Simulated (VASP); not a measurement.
# TaN (Fm-3m) in VASP: notebook

TaN is run at these levels: LDA; tasks: single point, relaxation of cell and atoms.

All numbers are computed with VASP 6.6.1; they aren't measurements. Logs are shortened: lines on timing, memory, paths and dates and some standing lists are left out, and cuts for length are marked.

### 1 The cell of the first run

Symmetry: Fm-3m, No. 225, cubic system. The conventional cell has a = 4.351 Å, b = 4.351 Å, c = 4.351 Å, α = 90.00°, β = 90.00°, γ = 90.00°. Ta (site symmetry m-3m) has 6 N at 2.18 Å within 2.9 Å. Within 2.9 Å of N (site symmetry m-3m) lie 6 Ta at 2.18 Å.

### 2 Single point, LDA

Contents of INCAR:

```
PREC = Accurate
ENCUT = 600
EDIFF = 1E-6
ISMEAR = 0
SIGMA = 0.1
LREAL = F
LASPH = T
NELM = 120
ALGO = Normal
ISIF = 2
LWAVE = F
LCHARG = T
GGA = CA
LELF = T
LVHAR = T
NBANDS = 15
GGA_COMPAT = F
```

Contents of KPOINTS:

```
regular mesh
0
Gamma
  8 8 8
```

Contents of POSCAR:

```
TaN
1.0
    0.0000000000      2.1752517435      2.1752517435
    2.1752517435      0.0000000000      2.1752517435
    2.1752517435      2.1752517435      0.0000000000
Ta N
1 1
Direct
    0.0000000000      0.0000000000      0.0000000000
    0.5000000000      0.5000000000      0.5000000000
```

Potentials or basis: VASP PAW LDA potentials, release 64 (Ta_pv, N).

Command:

```sh
$ cat potpaw_LDA.64/Ta_pv/POTCAR potpaw_LDA.64/N/POTCAR > POTCAR
$ mpirun -np 1 vasp_std > vasp.out
```

OUTCAR:

```text
PREC = Accurate
   ENCUT = 600
   EDIFF = 1E-6
   ISMEAR = 0
   LREAL = F
   LASPH = T
   NELM = 120
   ISIF = 2
   GGA = CA

 ion  position               nearest neighbor table
   1  0.000  0.000  0.000-   2 2.18   2 2.18   2 2.18   2 2.18   2 2.18   2 2.18
   2  0.500  0.500  0.500-   1 2.18   1 2.18   1 2.18   1 2.18   1 2.18   1 2.18

  LATTYP: Found a face centered cubic cell.
 ALAT       =     4.3505034870

  Lattice vectors:

 A1 = (   0.0000000000,   2.1752517435,   2.1752517435)
 A2 = (   2.1752517435,   0.0000000000,   2.1752517435)
 A3 = (   2.1752517435,   2.1752517435,   0.0000000000)

Analysis of symmetry for initial positions (statically):
=====================================================================
 Subroutine PRICEL returns:
 Original cell was already a primitive cell.

 Routine SETGRP: Setting up the symmetry group for a
 face centered cubic supercell.

 Subroutine GETGRP returns: Found 48 space group operations
 (whereof 48 operations were pure point group operations)
 out of a pool of 48 trial point group operations.

The static configuration has the point symmetry O_h .

Analysis of symmetry for dynamics (positions and initial velocities):
=====================================================================
 Subroutine PRICEL returns:
 Original cell was already a primitive cell.

 Routine SETGRP: Setting up the symmetry group for a
 face centered cubic supercell.

 Subroutine GETGRP returns: Found 48 space group operations
 (whereof 48 operations were pure point group operations)
 out of a pool of 48 trial point group operations.

The dynamic configuration has the point symmetry O_h .

 Subroutine INISYM returns: Found 48 space group operations
 (whereof 48 operations are pure point group operations),
 and found     1 'primitive' translations

----------------------------------------------------------------------------------------

                                     Primitive cell

  volume of cell :      20.5854

  direct lattice vectors                    reciprocal lattice vectors
     0.000000000  2.175251744  2.175251744    -0.229858453  0.229858453  0.229858453
     2.175251744  0.000000000  2.175251744     0.229858453 -0.229858453  0.229858453
     2.175251744  2.175251744  0.000000000     0.229858453  0.229858453 -0.229858453

  length of vectors
     3.076270517  3.076270517  3.076270517     0.398126519  0.398126519  0.398126519

  position of ions in fractional coordinates (direct lattice)
     0.000000000  0.000000000  0.000000000
     0.500000000  0.500000000  0.500000000

  ion indices of the primitive-cell ions
   primitive index   ion index
                 1           1
                 2           2

----------------------------------------------------------------------------------------

 KPOINTS: regular mesh

Automatic generation of k-mesh.
 Grid dimensions read from file:
 generate k-points for:    8    8    8

 Generating k-lattice:

  Cartesian coordinates                     Fractional coordinates (reciprocal lattice)
    -0.028732307  0.028732307  0.028732307     0.125000000  0.000000000  0.000000000
     0.028732307 -0.028732307  0.028732307     0.000000000  0.125000000  0.000000000
     0.028732307  0.028732307 -0.028732307     0.000000000  0.000000000  0.125000000

  Length of vectors
     0.049765815  0.049765815  0.049765815

  Shift w.r.t. Gamma in fractional coordinates (k-lattice)
     0.000000000  0.000000000  0.000000000

 Subroutine IBZKPT returns following result:
 ===========================================

 Found     29 irreducible k-points:

 Following reciprocal coordinates:
            Coordinates               Weight
  0.000000  0.000000  0.000000      1.000000
  0.125000  0.000000  0.000000      8.000000
  0.250000  0.000000  0.000000      8.000000
  0.375000  0.000000  0.000000      8.000000
  0.500000  0.000000  0.000000      4.000000
  0.125000  0.125000  0.000000      6.000000
[... 16 lines left out ...]
  0.500000  0.250000  0.125000     48.000000
 -0.375000  0.250000  0.125000     24.000000
 [... further k-points ...]
   k-points           NKPTS =     29   k-points in BZ     NKDIM =     29   number of bands    NBANDS=     15
   number of dos      NEDOS =    301   number of ions     NIONS =      2
   total plane-waves  NPLWV =  21952
   dimension x,y,z NGX =    28 NGY =   28 NGZ =   28
   dimension x,y,z NGXF=    56 NGYF=   56 NGZF=   56
   ions per type =               1   1
   NGX,Y,Z   is equivalent  to a cutoff of  15.13, 15.13, 15.13 a.u.
   NGXF,Y,Z  is equivalent  to a cutoff of  30.26, 30.26, 30.26 a.u.
 SYSTEM =  unknown system
   PREC   = accura    normal or accurate (medium, high low for compatibility)
   ISTART =      0    job   : 0-new  1-cont  2-samecut
   ICHARG =      2    charge: 1-file 2-atom 10-const
   ISPIN  =      1    spin polarized calculation?
   LNONCOLLINEAR =      F non collinear calculations
   LSORBIT =      F    spin-orbit coupling
   LASPH  =      T    aspherical Exc in radial PAW
   ENCUT  =  600.0 eV  44.10 Ry    6.64 a.u.   6.14  6.14  6.14*2*pi/ulx,y,z
   NELM   =    120;   NELMIN=  2; NELMDL= -5     # of ELM steps
   EDIFF  = 0.1E-05   stopping-criterion for ELM
   LREAL  =      F    real-space projection
   EDIFFG = 0.1E-04   stopping-criterion for IOM
   NSW    =      0    number of steps for IOM
   IBRION =     -1    ionic relax: 0-MD 1-quasi-New 2-CG
   NFREE  =      0    steps in history (QN), initial steepest desc. (CG)
   ISIF   =      2    stress and relaxation
   ISYM   =      2    0-nonsym 1-usesym 2-fastsym
   POTIM  = 0.5000    time-step for ionic-motion
   TEBEG  =    0.0;   TEEND  =   0.0 temperature during run
   PSTRESS=    0.0 pullay stress
   NELECT =      16.0000    total number of electrons
   NUPDOWN=      -1.0000    fix difference up-down
   EMIN   =  10.00;   EMAX   =-10.00  energy-range for DOS
   EFERMI =   0.00;   METHOD = LEGACY
   ISMEAR =     0;   SIGMA  =   0.10  broadening in eV -4-tet -1-fermi 0-gaus
   EFERMI_NEDOS =   21; number of points for ismear=-14 and -15
   IALGO  =     38    algorithm
   IMIX   =      4    mixing-type and parameters
     AMIX     =   0.40;   BMIX     =  1.00
     AMIX_MAG =   1.60;   BMIX_MAG =  1.00
  volume/ion in A,a.u.               =      10.29        69.46
  Fermi-wavevector in a.u.,A,eV,Ry     =   1.505204  2.844423 30.825882  2.265638
  Thomas-Fermi vector in A             =   2.616083
   LORBIT       =      0    0 simple, 1 ext, 2 COOP (PROOUT), +10 PAW based schemes
   GGA     = CA    functional components
   LHFCALC =     F    Hartree Fock is set to
   AEXX    =    0.0000 exact exchange contribution
   IVDW    =     0    specifies the selected vdW correction
   LEPSILON=     F    determine dielectric tensor
   LRPA    =     F    only Hartree local field effects (RPA)
 non-spin polarized calculation
 Gauss-broadening in eV      SIGMA  =   0.10
  energy-cutoff  :      600.00
  volume of cell :       20.59
 maximum number of plane-waves:       701
 NGX is ok and might be reduce to    28

 number of electron      16.0000001 magnetization

 Free energy of the ion-electron system (eV)
  ---------------------------------------------------
  ext. energy  EPLUGINS =         0.00000000
  ---------------------------------------------------
  free energy    TOTEN  =       -24.12580394 eV

  energy without entropy =      -24.12271945  energy(sigma->0) =      -24.12426169

 E-fermi :   9.8245     XC(G=0): -13.8369

 val. band max:        9.7837107866   @ k =   0.0000   0.0000   0.0000
 cond. band min:      10.0000361951   @ k =  -0.3750   0.2500   0.1250
 fundamental gap:      0.2163254085
 Fermi energy:         9.8244570864

 k-point     1 :       0.0000    0.0000    0.0000
  band No.  band energies     occupation
      1     -25.7159      2.00000
      2     -25.7159      2.00000
      3     -25.7159      2.00000
      4      -9.0962      2.00000
      5       5.9191      2.00000
      6       5.9191      2.00000
      7       5.9191      2.00000
      8       7.5527      2.00000
      9       7.5527      2.00000
     10       7.5527      2.00000
     11       9.7837      1.43555
     12       9.7837      1.43555
     13      11.7933      0.00000
     14      19.2697      0.00000
     15      21.2611      0.00000

 k-point     2 :       0.1250    0.0000    0.0000
  band No.  band energies     occupation
      1     -25.8717      2.00000
      2     -25.7297      2.00000
      3     -25.7297      2.00000
      4      -8.6932      2.00000
      5       4.3401      2.00000
      6       4.8032      2.00000
      7       4.8032      2.00000
      8       8.1024      2.00000
      9       8.1024      2.00000
     10       8.1768      2.00000
     11      11.2130      0.00000
     12      11.2130      0.00000
     13      12.7854      0.00000
     14      20.4310      0.00000
     15      21.2609      0.00000

 k-point     3 :       0.2500    0.0000    0.0000
  band No.  band energies     occupation
      1     -26.2297      2.00000
      2     -25.7629      2.00000
      3     -25.7629      2.00000
      4      -7.6554      2.00000
      5       2.0048      2.00000
      6       3.3116      2.00000
      7       3.3116      2.00000
      8       9.0086      2.00000
      9       9.3442      2.00000
     10       9.3442      2.00000
     11      13.8402      0.00000
     12      13.8402      0.00000
     13      14.5500      0.00000
     14      21.2572      0.00000
     15      22.4983      0.00000

 k-point     4 :       0.3750    0.0000    0.0000
  band No.  band energies     occupation
      1     -26.5653      2.00000
      2     -25.7958      2.00000
      3     -25.7958      2.00000
      4      -6.4248      2.00000
      5       0.0464      2.00000
      6       2.3163      2.00000
      7       2.3163      2.00000
      8      10.4300      0.00000
      9      10.9147      0.00000
     10      10.9147      0.00000
     11      14.9993      0.00000
     12      16.3576      0.00000
     13      16.3576      0.00000
     14      21.2329      0.00000
     15      22.0171      0.00000
[... 307 lines left out ...]
 k-point    22 :       0.3750    0.2500    0.1250
  band No.  band energies     occupation
      1     -26.2958      2.00000
      2     -25.9434      2.00000
      3     -25.8159      2.00000
      4      -7.2918      2.00000
      5       1.1795      2.00000
      6       3.2641      2.00000
      7       3.6728      2.00000
      8       7.4841      2.00000
      9      11.0952      0.00000
     10      11.4796      0.00000
     11      12.0898      0.00000
     12      14.4222      0.00000
     13      17.5375      0.00000
     14      21.2528      0.00000
     15      23.1812      0.00000

 k-point    23 :       0.5000    0.2500    0.1250
  band No.  band energies     occupation
      1     -26.4715      2.00000
      2     -26.0360      2.00000
      3     -25.8648      2.00000
      4      -6.7117      2.00000
      5       0.6676      2.00000
      6       2.5559      2.00000
      7       3.0422      2.00000
      8       8.5841      2.00000
      9      11.7921      0.00000
     10      12.0136      0.00000
     11      13.6441      0.00000
     12      16.1976      0.00000
     13      18.2834      0.00000
     14      20.8294      0.00000
     15      21.3142      0.00000

 k-point    24 :      -0.3750    0.2500    0.1250
  band No.  band energies     occupation
      1     -26.5468      2.00000
      2     -26.0604      2.00000
      3     -25.8943      2.00000
      4      -6.4712      2.00000
      5       0.4443      2.00000
      6       2.5660      2.00000
      7       2.5823      2.00000
      8      10.0000      0.01303
      9      10.4660      0.00000
     10      12.5121      0.00000
     11      15.2568      0.00000
     12      16.3962      0.00000
     13      18.5044      0.00000
     14      20.4029      0.00000
     15      21.2897      0.00000

 [... further k-points ...]
[... 5 lines left out ...]
  --------------------------------------------------------------------------------------
  -------------------------------------------------------------------------------------
  Total        0.2097549      0.2097549      0.2097549     -0.0000000     -0.0000000      0.0000000
  in kB       16.3254126     16.3254126     16.3254126     -0.0000000     -0.0000000      0.0000000
  external PRESSURE =      16.3254126 kB  Pullay stress =       0.0000000 kB

 VOLUME and BASIS-vectors are now :
 -----------------------------------------------------------------------------
  energy-cutoff  :      600.00
  volume of cell :       20.59
      direct lattice vectors                 reciprocal lattice vectors
     0.000000000  2.175251744  2.175251744    -0.229858453  0.229858453  0.229858453
     2.175251744  0.000000000  2.175251744     0.229858453 -0.229858453  0.229858453
     2.175251744  2.175251744  0.000000000     0.229858453  0.229858453 -0.229858453

 POSITION                                       TOTAL-FORCE (eV/Angst)
 -----------------------------------------------------------------------------------
      0.00000      0.00000      0.00000        -0.000000      0.000000      0.000000
      2.17525      2.17525      2.17525         0.000000     -0.000000     -0.000000
 -----------------------------------------------------------------------------------
    total drift:                                0.000000      0.000000      0.000000

  FREE ENERGIE OF THE ION-ELECTRON SYSTEM (eV)
  ---------------------------------------------------
  free  energy   TOTEN  =       -24.1258039368 eV

  energy  without entropy=      -24.1227194493  energy(sigma->0) =      -24.12426169
```

It took 12 s on 1 thread of Intel Xeon 8481C, shared host; peak memory 0.15 GiB.

Results:

- Free energy: -24.1258 eV
- Pressure: 1.6 GPa
- Band gap on the k mesh: zero (bands 8 and 9 overlap by 4.21 eV)

Levels at points of the mesh, in eV from the Fermi level:
| k point | band 5 | band 6 | band 7 | band 8 | band 9 | band 10 | band 11 | band 12 |
| --- | --- | --- | --- | --- | --- | --- | --- | --- |
| (0.00, 0.00, 0.00) | -3.91 | -3.91 | -3.91 | -2.27 | -2.27 | -2.27 | -0.04 | -0.04 |
| (0.50, 0.00, 0.00) | -10.65 | -7.85 | -7.85 | 1.94 | 1.94 | 2.05 | 4.01 | 7.81 |
| (0.50, 0.50, 0.00) | -6.64 | -5.75 | -4.69 | -4.69 | 2.11 | 3.67 | 3.67 | 4.93 |

Caveat: spin-orbit coupling is left out, which moves the levels of the heavy elements.

### 3 Relaxation of cell and atoms, LDA

Contents of INCAR:

```
  PREC = Accurate
  ENCUT = 600
  EDIFF = 1E-7
  ISMEAR = 0
  SIGMA = 0.1
  LREAL = False
  LASPH = True
  NELM = 120
  ALGO = Normal
  ISIF = 3
  LWAVE = False
  LCHARG = False
  IBRION = 2
  NSW = 100
  EDIFFG = -0.002
  GGA_COMPAT = False
  NELMIN = 4
```

Contents of KPOINTS:

```
regular mesh
0
Gamma
  16 16 16
```

POSCAR is that of step 2.

Potentials or basis: VASP PAW LDA potentials, release 64 (Ta_pv, N).

Command:

```sh
$ cat potpaw_LDA.64/Ta_pv/POTCAR potpaw_LDA.64/N/POTCAR > POTCAR
$ mpirun -np 1 vasp_std > vasp.out
```

Wall time 2.1 min (1 thread of Intel Xeon (Emerald Rapids), shared host); peak memory 0.19 GiB.

Results (log left out):

- Free energy: -24.1489 eV
- Relaxed volume: 10.33 Å³/atom
- Relaxed cell: a = 3.080 Å, b = 3.080 Å, c = 3.080 Å, α = 60.00°, β = 60.00°, γ = 60.00°
- Space group after relaxing (to 0.1 Å): Fm-3m (No. 225)
- Energy gained by relaxing: 0.2 meV/atom
- Ionic steps: 3
- Pressure after relaxing: 0.0 GPa
- Band gap on the k mesh: zero (bands 8 and 9 overlap by 4.18 eV)

Step by step:
| step | energy change (eV) | largest force (eV/Å) | pressure (GPa) | volume (Å³) |
| --- | --- | --- | --- | --- |
| 1 | 0.0000 | 0.0000 | 1.47 | 20.59 |
| 2 | 0.0019 | 0.0000 | -3.59 | 20.87 |
| 3 | -0.0004 | 0.0000 | 0.00 | 20.67 |

Final structure:
```
Ta N
1.0
     0.00000    2.17810    2.17810
     2.17810    0.00000    2.17810
     2.17810    2.17810    0.00000
Ta N
1 1
Direct
  0.00000 0.00000 0.00000
  0.50000 0.50000 0.50000
```

Levels at points of the mesh, in eV from the Fermi level:
| k point | band 6 | band 7 | band 8 | band 9 | band 10 | band 11 |
| --- | --- | --- | --- | --- | --- | --- |
| (0.00, 0.00, 0.00) | -3.84 | -3.84 | -2.20 | -2.20 | -2.20 | 0.01 |
| (0.50, 0.00, 0.00) | -7.77 | -7.77 | 1.98 | 1.98 | 2.10 | 4.06 |
| (0.50, 0.50, 0.00) | -5.66 | -4.62 | -4.62 | 2.15 | 3.70 | 3.70 |

Caveat: the highest band is partly filled, so the run has too few bands; spin-orbit coupling is left out, which moves the levels of the heavy elements.

### 4 Single point, LDA

This run uses another cell than the first one, of 10.58 Å³/atom.

Contents of INCAR:

```
  PREC = Accurate
  ENCUT = 600
  EDIFF = 1E-6
  ISMEAR = 0
  SIGMA = 0.1
  LREAL = False
  LASPH = True
  NELM = 120
  ALGO = Normal
  ISIF = 2
  LWAVE = False
  LCHARG = False
  NBANDS = 15
  GGA_COMPAT = False
```

Contents of KPOINTS:

```
regular mesh
0
Gamma
  8 8 8
```

Contents of POSCAR:

```
TaN
1.0
    0.0000000000      2.1950000000      2.1950000000
    2.1950000000      0.0000000000      2.1950000000
    2.1950000000      2.1950000000      0.0000000000
Ta N
1 1
Direct
    0.0000000000      0.0000000000      0.0000000000
    0.5000000000      0.5000000000      0.5000000000
```

Command:

```sh
$ cat potpaw_LDA.64/Ta_pv/POTCAR potpaw_LDA.64/N/POTCAR > POTCAR
$ mpirun -np 1 vasp_std > vasp.out
```

It took 13 s on 1 thread of Intel Xeon 8481C, shared host; peak memory 0.15 GiB.

The run converged. Its results:

```yaml
Free_energy: -24.1146 eV
Pressure: -8.1 GPa
Band_gap_on_the_k_mesh: zero (bands 8 and 9 overlap by 4.04 eV)
```

Levels at points of the mesh, in eV from the Fermi level:
| k point | band 6 | band 7 | band 8 | band 9 | band 10 | band 11 |
| --- | --- | --- | --- | --- | --- | --- |
| (0.00, 0.00, 0.00) | -3.83 | -3.83 | -2.19 | -2.19 | -2.19 | -0.05 |
| (0.50, 0.00, 0.00) | -7.65 | -7.65 | 1.85 | 1.85 | 1.97 | 3.92 |
| (0.50, 0.50, 0.00) | -5.55 | -4.63 | -4.63 | 2.02 | 3.51 | 3.51 |

Caveat: the cell stands under tension; spin-orbit coupling is left out, which moves the levels of the heavy elements.

### 5 The runs side by side

| task | cell | k mesh | gap on the mesh (eV) | pressure (GPa) |
| --- | --- | --- | --- | --- |
| single point | a = 3.076 Å, angles 60.0°, 2 atoms | 8 × 8 × 8 | none | 1.6 |
| relaxation of cell and atoms | relaxed from a = 3.076 Å, angles 60.0°, 2 atoms | 16 × 16 × 16 | none | 0.0 |
| single point | a = 3.104 Å, angles 60.0°, 2 atoms | 8 × 8 × 8 | none | -8.1 |

Alike in all rows: level LDA; potentials or basis VASP PAW LDA potentials, release 64 (Ta_pv, N); no spin polarisation; cutoff (eV) 600; smearing gaussian 0.1 eV.

Caveats: spin-orbit coupling is left out, which moves the levels of the heavy elements; the highest band is partly filled, so the run has too few bands (at least some runs); the cell stands under tension (at least some runs).

Total energies depend on the potentials used, so only differences within one code and one set of settings carry meaning.

The gap in the log of VASP goes by the Fermi energy; the results here count the filled bands.